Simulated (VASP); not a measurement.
# CmNiAs (P-6m2) in VASP: single point with PBEsol

Aim: the single point of CmNiAs with PBEsol.

Everything below comes from runs of VASP 6.6.1. Logs are shortened: lines on timing, memory, paths and dates and some standing lists are left out, and cuts for length are marked.

## Step 1: The cell of the first run

The structure is hexagonal, space group P-6m2 (No. 187). The conventional cell has a = 4.030 Å, b = 4.030 Å, c = 3.892 Å, α = 90.00°, β = 90.00°, γ = 120.00°. As (site symmetry -6m2) has 3 Ni at 2.33 Å and 6 Cm at 3.03 Å within 3.1 Å. Ni (site symmetry -6m2) has 3 As at 2.33 Å and 6 Cm at 3.03 Å within 3.1 Å. Within 4.1 Å of Cm (site symmetry -6m2) lie 6 As at 3.03 Å and 6 Ni at 3.03 Å and 8 Cm at 3.89 to 4.03 Å.

## Step 2: Single point, PBEsol, collinear spin

INCAR

```
SYSTEM = CmNiAs
ALGO = Fast ; EDIFF = 1E-6
ENCUT = 520 ; GGA = PS
ISIF = 2 ; ISMEAR = 0
ISPIN = 2 ; LASPH = .TRUE.
LCHARG = .FALSE. ; LMAXMIX = 6
LORBIT = 11 ; LREAL = .FALSE.
LWAVE = .FALSE. ; MAGMOM = 0 0.05 7.36
NBANDS = 28 ; NELM = 150
PREC = Accurate ; SIGMA = 0.05
```

KPOINTS

```
k-points
0
G
  10 10 8
  0 0 0
```

POSCAR

```
CmNiAs
1.0
    4.0300797919      0.0000000000      0.0000000000
   -2.0150398960      3.4901514791      0.0000000000
    0.0000000000      0.0000000000      3.8924232547
As Ni Cm
1 1 1
Direct
    0.6666666667      0.3333333333      0.5000000000
    0.3333333333      0.6666666667      0.5000000000
    0.0000000000      0.0000000000      0.0000000000
```

Potentials or basis: VASP PAW PBE potentials, release 64 (As, Ni, Cm).

Launch:

```
cat potpaw_PBE.64/As/POTCAR potpaw_PBE.64/Ni/POTCAR potpaw_PBE.64/Cm/POTCAR > POTCAR
mpirun -np 1 vasp_std > vasp.out
```

OUTCAR:

```text
SYSTEM = CmNiAs
   EDIFF = 1E-6
   ENCUT = 520
   GGA = PS
   ISIF = 2
   ISMEAR = 0
   ISPIN = 2
   LASPH = .TRUE.
   LORBIT = 11
   LREAL = .FALSE.
   NELM = 150
   PREC = Accurate

 ion  position               nearest neighbor table
   1  0.667  0.333  0.500-   2 2.33   2 2.33   2 2.33   3 3.03   3 3.03   3 3.03   3 3.03   3 3.03
                             3 3.03
   2  0.333  0.667  0.500-   1 2.33   1 2.33   1 2.33   3 3.03   3 3.03   3 3.03   3 3.03   3 3.03
                             3 3.03
   3  0.000  0.000  0.000-   1 3.03   2 3.03   1 3.03   2 3.03   1 3.03   1 3.03   2 3.03   2 3.03
                             1 3.03   1 3.03   2 3.03   2 3.03

  LATTYP: Found a hexagonal cell.
 ALAT       =     4.0300797919
 C/A-ratio  =     0.9658427266

  Lattice vectors:

 A1 = (   4.0300797919,   0.0000000000,   0.0000000000)
 A2 = (  -2.0150398960,   3.4901514791,   0.0000000000)
 A3 = (   0.0000000000,   0.0000000000,   3.8924232547)

Analysis of symmetry for initial positions (statically):
=====================================================================
 Subroutine PRICEL returns:
 Original cell was already a primitive cell.

 Routine SETGRP: Setting up the symmetry group for a
 hexagonal supercell.

 Subroutine GETGRP returns: Found 12 space group operations
 (whereof 12 operations were pure point group operations)
 out of a pool of 24 trial point group operations.

The static configuration has the point symmetry D_3h.

Analysis of symmetry for dynamics (positions and initial velocities):
=====================================================================
 Subroutine PRICEL returns:
 Original cell was already a primitive cell.

 Routine SETGRP: Setting up the symmetry group for a
 hexagonal supercell.

 Subroutine GETGRP returns: Found 12 space group operations
 (whereof 12 operations were pure point group operations)
 out of a pool of 24 trial point group operations.

The dynamic configuration has the point symmetry D_3h.

Analysis of structural, dynamic, and magnetic symmetry:
=====================================================================
 Subroutine PRICEL returns:
 Original cell was already a primitive cell.

 Routine SETGRP: Setting up the symmetry group for a
 hexagonal supercell.

 Subroutine GETGRP returns: Found 12 space group operations
 (whereof 12 operations were pure point group operations)
 out of a pool of 24 trial point group operations.

The overall configuration has the point symmetry D_3h.

 Subroutine INISYM returns: Found 12 space group operations
 (whereof 12 operations are pure point group operations),
 and found     1 'primitive' translations

----------------------------------------------------------------------------------------

                                     Primitive cell

  volume of cell :      54.7492

  direct lattice vectors                    reciprocal lattice vectors
     4.030079792  0.000000000  0.000000000     0.248134045  0.143260258  0.000000000
    -2.015039896  3.490151479  0.000000000     0.000000000  0.286520515  0.000000000
     0.000000000  0.000000000  3.892423255     0.000000000  0.000000000  0.256909368

  length of vectors
     4.030079792  4.030079792  3.892423255     0.286520515  0.286520515  0.256909368

  position of ions in fractional coordinates (direct lattice)
     0.666666667  0.333333333  0.500000000
     0.333333333  0.666666667  0.500000000
     0.000000000  0.000000000  0.000000000

  ion indices of the primitive-cell ions
   primitive index   ion index
                 1           1
                 2           2
                 3           3

----------------------------------------------------------------------------------------

 KPOINTS: k-points

Automatic generation of k-mesh.
 Grid dimensions read from file:
 generate k-points for:   10   10    8

 Generating k-lattice:

  Cartesian coordinates                     Fractional coordinates (reciprocal lattice)
     0.024813404  0.014326026  0.000000000     0.100000000 -0.000000000  0.000000000
     0.000000000  0.028652052  0.000000000     0.000000000  0.100000000  0.000000000
     0.000000000  0.000000000  0.032113671     0.000000000  0.000000000  0.125000000

  Length of vectors
     0.028652052  0.028652052  0.032113671

  Shift w.r.t. Gamma in fractional coordinates (k-lattice)
     0.000000000  0.000000000  0.000000000

 Subroutine IBZKPT returns following result:
 ===========================================

 Found     70 irreducible k-points:

 Following reciprocal coordinates:
            Coordinates               Weight
  0.000000  0.000000  0.000000      1.000000
  0.100000  0.000000  0.000000      6.000000
  0.200000  0.000000  0.000000      6.000000
  0.300000  0.000000  0.000000      6.000000
  0.400000  0.000000  0.000000      6.000000
  0.500000  0.000000  0.000000      3.000000
[... 16 lines left out ...]
  0.300000  0.100000  0.125000     24.000000
  0.400000  0.100000  0.125000     24.000000
 [... further k-points ...]
   k-points           NKPTS =     70   k-points in BZ     NKDIM =     70   number of bands    NBANDS=     28
   number of dos      NEDOS =    301   number of ions     NIONS =      3
   total plane-waves  NPLWV =  27000
   dimension x,y,z NGX =    30 NGY =   30 NGZ =   30
   dimension x,y,z NGXF=    60 NGYF=   60 NGZF=   60
   ions per type =               1   1   1
   NGX,Y,Z   is equivalent  to a cutoff of  12.38, 12.38, 12.81 a.u.
   NGXF,Y,Z  is equivalent  to a cutoff of  24.75, 24.75, 25.63 a.u.
 SYSTEM =  CmNiAs
   PREC   = accura    normal or accurate (medium, high low for compatibility)
   ISTART =      0    job   : 0-new  1-cont  2-samecut
   ICHARG =      2    charge: 1-file 2-atom 10-const
   ISPIN  =      2    spin polarized calculation?
   LNONCOLLINEAR =      F non collinear calculations
   LSORBIT =      F    spin-orbit coupling
   LASPH  =      T    aspherical Exc in radial PAW
   ENCUT  =  520.0 eV  38.22 Ry    6.18 a.u.   7.49  7.49  7.24*2*pi/ulx,y,z
   NELM   =    150;   NELMIN=  2; NELMDL= -5     # of ELM steps
   EDIFF  = 0.1E-05   stopping-criterion for ELM
   LREAL  =      F    real-space projection
   EDIFFG = 0.1E-04   stopping-criterion for IOM
   NSW    =      0    number of steps for IOM
   IBRION =     -1    ionic relax: 0-MD 1-quasi-New 2-CG
   NFREE  =      0    steps in history (QN), initial steepest desc. (CG)
   ISIF   =      2    stress and relaxation
   ISYM   =      2    0-nonsym 1-usesym 2-fastsym
   POTIM  = 0.5000    time-step for ionic-motion
   TEBEG  =    0.0;   TEEND  =   0.0 temperature during run
   PSTRESS=    0.0 pullay stress
   NELECT =      33.0000    total number of electrons
   NUPDOWN=      -1.0000    fix difference up-down
   EMIN   =  10.00;   EMAX   =-10.00  energy-range for DOS
   EFERMI =   0.00;   METHOD = LEGACY
   ISMEAR =     0;   SIGMA  =   0.05  broadening in eV -4-tet -1-fermi 0-gaus
   EFERMI_NEDOS =   21; number of points for ismear=-14 and -15
   IALGO  =     68    algorithm
   IMIX   =      4    mixing-type and parameters
     AMIX     =   0.40;   BMIX     =  1.00
     AMIX_MAG =   1.60;   BMIX_MAG =  1.00
  volume/ion in A,a.u.               =      18.25       123.16
  Fermi-wavevector in a.u.,A,eV,Ry     =   1.382887  2.613278 26.019476  1.912378
  Thomas-Fermi vector in A             =   2.507537
   LORBIT       =     11    0 simple, 1 ext, 2 COOP (PROOUT), +10 PAW based schemes
   GGA     = PS    functional components
   LHFCALC =     F    Hartree Fock is set to
   AEXX    =    0.0000 exact exchange contribution
   IVDW    =     0    specifies the selected vdW correction
   LEPSILON=     F    determine dielectric tensor
   LRPA    =     F    only Hartree local field effects (RPA)
 spin polarized calculation
 RMM-DIIS sequential band-by-band and
 Gauss-broadening in eV      SIGMA  =   0.05
  energy-cutoff  :      520.00
  volume of cell :       54.75
 maximum number of plane-waves:      1495
 NGX is ok and might be reduce to    30
   NGX = 15   NGY = 15   NGZ = 15

 number of electron      32.9999989 magnetization      -0.1535825

 number of electron      32.9999989 magnetization       7.1290646

 Free energy of the ion-electron system (eV)
  ---------------------------------------------------
  ext. energy  EPLUGINS =         0.00000000
  ---------------------------------------------------
  free energy    TOTEN  =       -32.21717601 eV

  energy without entropy =      -32.21586582  energy(sigma->0) =      -32.21652092

 E-fermi :   9.3256     XC(G=0): -11.8911

 val. band max:        9.3115485729   @ k =   0.0000   0.0000   0.0000
 cond. band min:       9.3257388955   @ k =   0.1000   0.0000   0.1250
 fundamental gap:      0.0141903226
 Fermi energy:         9.3256269037

 spin component 1

 k-point     1 :       0.0000    0.0000    0.0000
  band No.  band energies     occupation
      1     -42.2918      1.00000
      2     -12.0981      1.00000
      3     -12.0515      1.00000
      4     -12.0515      1.00000
      5      -3.0859      1.00000
      6       5.3191      1.00000
[... 20 lines left out ...]
     27      16.1456      0.00000
[... 691 lines left out ...]
      6       3.3867      1.00000
[... 20 lines left out ...]
     27      16.8647      0.00000
     28      18.9778      0.00000

 [... further k-points ...]

 spin component 2

 k-point     1 :       0.0000    0.0000    0.0000
  band No.  band energies     occupation
      1     -38.6712      1.00000
      2      -9.4836      1.00000
      3      -9.3902      1.00000
      4      -9.3902      1.00000
      5      -2.9866      1.00000
      6       5.5308      1.00000
[... 20 lines left out ...]
     27      16.9219      0.00000
[... 691 lines left out ...]
      6       3.7008      1.00000
[... 20 lines left out ...]
     27      17.7757      0.00000
     28      19.6939      0.00000

 [... further k-points ...]

------------------------ aborting loop because EDIFF is reached ----------------------------------------

  FORCE on cell =-STRESS in cart. coord.  units (eV):
  Direction    XX          YY          ZZ          XY          YZ          ZX
  --------------------------------------------------------------------------------------
  -------------------------------------------------------------------------------------
  Total       -0.0389064     -0.0389064     -0.0803563      0.0000000      0.0000000     -0.0000000
  in kB       -1.1385543     -1.1385543     -2.3515404      0.0000000      0.0000000     -0.0000000
  external PRESSURE =      -1.5428830 kB  Pullay stress =       0.0000000 kB

 VOLUME and BASIS-vectors are now :
 -----------------------------------------------------------------------------
  energy-cutoff  :      520.00
  volume of cell :       54.75
      direct lattice vectors                 reciprocal lattice vectors
     4.030079792  0.000000000  0.000000000     0.248134045  0.143260258  0.000000000
    -2.015039896  3.490151479  0.000000000     0.000000000  0.286520515  0.000000000
     0.000000000  0.000000000  3.892423255     0.000000000  0.000000000  0.256909368

 POSITION                                       TOTAL-FORCE (eV/Angst)
 -----------------------------------------------------------------------------------
      2.01504      1.16338      1.94621         0.000000      0.000000      0.000000
     -0.00000      2.32677      1.94621        -0.000000      0.000000      0.000000
      0.00000      0.00000      0.00000        -0.000000      0.000000      0.000000
 -----------------------------------------------------------------------------------
    total drift:                               -0.000001      0.000001     -0.000000

  FREE ENERGIE OF THE ION-ELECTRON SYSTEM (eV)
  ---------------------------------------------------
  free  energy   TOTEN  =       -32.2171760134 eV

  energy  without entropy=      -32.2158658184  energy(sigma->0) =      -32.21652092

 total charge

# of ion       s       p       d       f       tot
--------------------------------------------------
    1        1.184   1.630   0.074   0.000   2.888
    2        0.499   0.499   8.458   0.000   9.456
    3        2.160   6.245   0.788   7.013  16.206
--------------------------------------------------
tot          3.843   8.374   9.320   7.013  28.550

 magnetization (x)

# of ion       s       p       d       f       tot
--------------------------------------------------
    1       -0.008  -0.040   0.008   0.000  -0.040
    2       -0.009   0.036   0.010   0.000   0.037
    3        0.025  -0.078   0.182   6.602   6.730
--------------------------------------------------
tot          0.008  -0.081   0.199   6.602   6.728
```

Run time: 14 min. Hardware: 1 thread of Intel Xeon Platinum 8488C (Sapphire Rapids), shared host; peak memory 0.35 GiB.

Results:

```yaml
Free_energy: -32.2172 eV
Pressure: -0.2 GPa
Net_moment: 7.13 μB per cell
Site_moments: As -0.04; Ni +0.04; Cm +6.73 μB
Valence_electrons_inside_the_program's_atomic_spheres: As 2.89; Ni 9.46; Cm 16.21
```

Caveat: the magnetic or orbital state may not be the lowest; the PAW data sets were made with another functional, which shifts forces and pressure a little; spin-orbit coupling is left out, which moves the levels of the heavy elements; a cell with one magnetic atom can't hold antiferromagnetic order, which such compounds often take.
